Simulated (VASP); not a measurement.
Set up this calculation in VASP 6.6.1, as the native input.

```yaml
Task: single point
Functional: PBE-based global hybrid with 50 % exact exchange
Potentials_or_basis: VASP PAW PBE potentials, release 64 (Na_pv, H)
Cutoff: 520 eV
k_mesh: 4 × 4 × 4
Occupations: gaussian, width 0.01 eV
Spin: no spin polarisation
Dipole_correction: no
Grid_for_exact_exchange_PRECFOCK: Normal
Share_of_exact_exchange: 0.5
Further_INCAR_settings: ALGO = Normal; EDIFF = 1e-06; NBANDS = 11
```

Crystal: NaH.

```
Na H
1.0
     0.00000    2.39751    2.39751
     2.39751    0.00000    2.39751
     2.39751    2.39751    0.00000
Na H
1 1
Direct
  0.00000 0.00000 0.00000
  0.50000 0.50000 0.50000
```

One way to write it, as run:

POSCAR

```
NaH
1.0
    0.0000000000      2.3975122917      2.3975122917
    2.3975122917      0.0000000000      2.3975122917
    2.3975122917      2.3975122917      0.0000000000
Na H
1 1
Direct
    0.0000000000      0.0000000000      0.0000000000
    0.5000000000      0.5000000000      0.5000000000
```

INCAR.step1

```
  PREC = Accurate
  ENCUT = 520
  EDIFF = 1E-5
  ISMEAR = 0
  SIGMA = 0.01
  LREAL = False
  LASPH = True
  NELM = 60
  ALGO = Normal
  ISIF = 2
  LWAVE = True
  LCHARG = False
  NBANDS = 11
  GGA = PE
```

INCAR.step2

```
  PREC = Accurate
  ENCUT = 520
  EDIFF = 1E-6
  ISMEAR = 0
  SIGMA = 0.01
  LREAL = False
  LASPH = True
  NELM = 60
  ALGO = Normal
  ISIF = 2
  LWAVE = False
  LCHARG = False
  GGA = PE
  LHFCALC = True
  AEXX = 0.5
  PRECFOCK = Normal
  NBANDS = 11
  ISTART = 1
```

KPOINTS

```
regular mesh
0
Gamma
  4 4 4
```

Potentials or basis: VASP PAW PBE potentials, release 64 (Na_pv, H).

Run with:

```console
$ cat potpaw_PBE.64/Na_pv/POTCAR potpaw_PBE.64/H/POTCAR > POTCAR
$ cp INCAR.step1 INCAR
$ mpirun -np 1 vasp_std > vasp.out
$ cp INCAR.step2 INCAR
$ mpirun -np 1 vasp_std > vasp.out
```

It gave:

```
Pressure               : -0.3 GPa
Band gap on the k mesh : 7.46 eV (least direct gap 8.50 eV)
```

Caveat: the k points lie up to 0.57 Å⁻¹ apart; the structure was generated, so it needn't be the stable form of NaH; the PAW data sets were made with another functional, which shifts forces and pressure a little.

Run time: 28 s on 1 thread of Intel(R) Xeon(R) Platinum 8488C (Sapphire Rapids), on a shared host, peak memory 0.14 GiB.
